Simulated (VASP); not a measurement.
Write the native input for VASP 6.6.1 that does the following.

```
Task                   : single point
Functional             : PBE
Potentials or basis    : VASP PAW PBE potentials, release 64 (Cl)
Cutoff                 : 500 eV
k mesh                 : 6 × 6 × 3
Occupations            : gaussian, width 0.01 eV
Spin                   : no spin polarisation
Dipole correction      : no
Further INCAR settings : ALGO = Normal; EDIFF = 1e-06; NBANDS = 22
```

The structure of Cl lies in POSCAR:

```
Cl
1.0
    3.2660787901     -2.3366223458      0.0000000000
    3.2660787901      2.3366223458      0.0000000000
    0.0000000000      0.0000000000      8.5260753152
Cl
4
Direct
    0.8700000000      0.1300000000      0.1000000000
    0.6300000000      0.3700000000      0.6000000000
    0.1300000000      0.8700000000      0.9000000000
    0.3700000000      0.6300000000      0.4000000000
```

The input as run:

INCAR

```
SYSTEM = Cl
PREC     = Accurate       ! precision mode
ENCUT    = 500            ! plane-wave cutoff, eV
EDIFF    = 1E-6           ! SCF threshold, eV
ISMEAR   = 0              ! smearing method
SIGMA    = 0.01           ! smearing width, eV
LREAL    = .False.        ! projectors in reciprocal space
LASPH    = .True.         ! aspherical terms in the spheres
NELM     = 120            ! most SCF steps
ALGO     = Normal         ! electronic algorithm
ISIF     = 2              ! what is computed and relaxed
LWAVE    = .False.        ! write WAVECAR
LCHARG   = .False.        ! write CHGCAR
GGA      = PE             ! functional
NBANDS   = 22             ! bands
GGA_COMPAT= .False.
```

KPOINTS

```
Automatic mesh
0
Gamma
  6 6 3
  0 0 0
```

Potentials or basis: VASP PAW PBE potentials, release 64 (Cl).

Launch:

```sh
$ cat potpaw_PBE.64/Cl/POTCAR > POTCAR
$ mpirun -np 1 vasp_std > vasp.out
```

It gave:

```json
{
 "Pressure": "-2.2 GPa",
 "Largest force": "1.224 eV/Å",
 "Band gap on the k mesh": "2.14 eV (least direct gap 2.19 eV)"
}
```

Caveat: the stress differs along the axes, from -5 to 1 GPa; this functional lacks dispersion, which holds the molecules together, so the pressure and a relaxed volume are unreliable; forces of over 1 eV/Å act on the atoms, so gaps and moduli don't describe the material at rest.

Run time: 61 s on 1 thread of Intel Xeon 8481C (shared host), peak memory 0.23 GiB.
